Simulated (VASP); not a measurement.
Set up this calculation in VASP 6.6.1, as the native input.

```
Task                   : single point
Functional             : PBEsol
Potentials or basis    : VASP PAW PBE potentials, release 64 (Ta_pv, N)
Cutoff                 : 520 eV
k mesh                 : 18 × 18 × 16
Occupations            : gaussian, width 0.15 eV
Spin                   : no spin polarisation
Dipole correction      : no
Further INCAR settings : ALGO = Normal; EDIFF = 1e-07; NBANDS = 15
```

The structure of TaN lies in POSCAR:

```
TaN
1.0
    2.9379988584      0.0000000000      0.0000000000
   -1.4689994292      2.5443816477      0.0000000000
    0.0000000000      0.0000000000      2.8830000000
Ta N
1 1
Direct
    0.3370769218      0.6741538436      0.5056153827
    0.0000000000      0.0000000000      0.0000000000
```

This cell differs from its parent crystal: all Ta atoms moved -0.025 Å, as atom 1 towards its neighbour atom 2 (N) at 2.226 Å.

These files were run (other wordings do the same):

INCAR

```
SYSTEM = TaN
ALGO = Normal ; EDIFF = 1E-7
ENCUT = 520 ; GGA = PS
ISIF = 2 ; ISMEAR = 0
LASPH = .TRUE. ; LCHARG = .FALSE.
LREAL = .FALSE. ; LWAVE = .FALSE.
NBANDS = 15 ; NELM = 80
PREC = Accurate ; SIGMA = 0.15
```

KPOINTS

```
k-points
0
G
  18 18 16
  0 0 0
```

Potentials or basis: VASP PAW PBE potentials, release 64 (Ta_pv, N).

The run is started by

```console
$ cat potpaw_PBE.64/Ta_pv/POTCAR potpaw_PBE.64/N/POTCAR > POTCAR
$ mpirun -np 1 vasp_std > vasp.out
```

Results of the run:

```
Pressure               : -4.0 GPa
Largest force          : 0.333 eV/Å
Band gap on the k mesh : zero (bands 8 and 9 overlap by 0.38 eV)
```

Caveat: the cell differs from its parent crystal (all Ta atoms moved -0.025 Å, as atom 1 towards its neighbour atom 2 (N) at 2.226 Å); the cell stands under tension; the PAW data sets were made with another functional, which shifts forces and pressure a little; spin-orbit coupling is left out, which moves the levels of the heavy elements.

It took 4.2 min on 1 thread of Intel(R) Xeon(R) Platinum 8259CL CPU @ 2.50GHz (Skylake/Cascade Lake), on a shared host, peak memory 0.54 GiB.
